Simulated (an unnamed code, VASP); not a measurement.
**Cl in VASP and in the unnamed code**

```xyz
1
Lattice="3.0404 0.0000 0.0000 -1.5202 2.6331 0.0000 0.0000 0.0000 2.8580" Properties=species:S:1:pos:R:3 pbc="T T T"
Cl    0.0000    0.0000    0.0000
```

Alike in both runs: task relaxation of cell and atoms; functional PBE; k mesh 14 × 14 × 13; occupations fermi-dirac, width 0.1 eV; no spin polarisation.

|  | VASP | unnamed code |
| --- | --- | --- |
| version | VASP 6.6.1 | unnamed code |
| potentials or method | VASP PAW PBE potentials, release 64 (Cl) | PAW with the unnamed code's default frozen-core files, scalar-relativistic |
| plane-wave cutoff (eV) | 600 | 420 |
| valence electrons in the cell | 7 | 7 |

The unnamed code gave:

* relaxed volume (Å³/atom): 30.74
* relaxed length of the cell vector where the two differ most in proportion (Å): 3.920

**Question.** Estimate VASP's values.

**Answer.** Relaxed volume (Å³/atom): 30.24; relaxed length of the cell vector where the two differ most in proportion (Å): 3.890.

Noted on VASP's run: the volume moved by over 15 %.

Run times:

- unnamed code: 22 s of wall time on 1 thread of an Arm Neoverse V2, started by `dft run input.yaml --threads 1 --pin off --max-ram 2048MiB --backend cpu --events-out ev --progress --plain --runs-dir out`.

Each run was timed once on a host shared with other jobs, which can slow it. The unnamed code's time covers its whole relaxation, of 16 steps. The unnamed code was a development build.
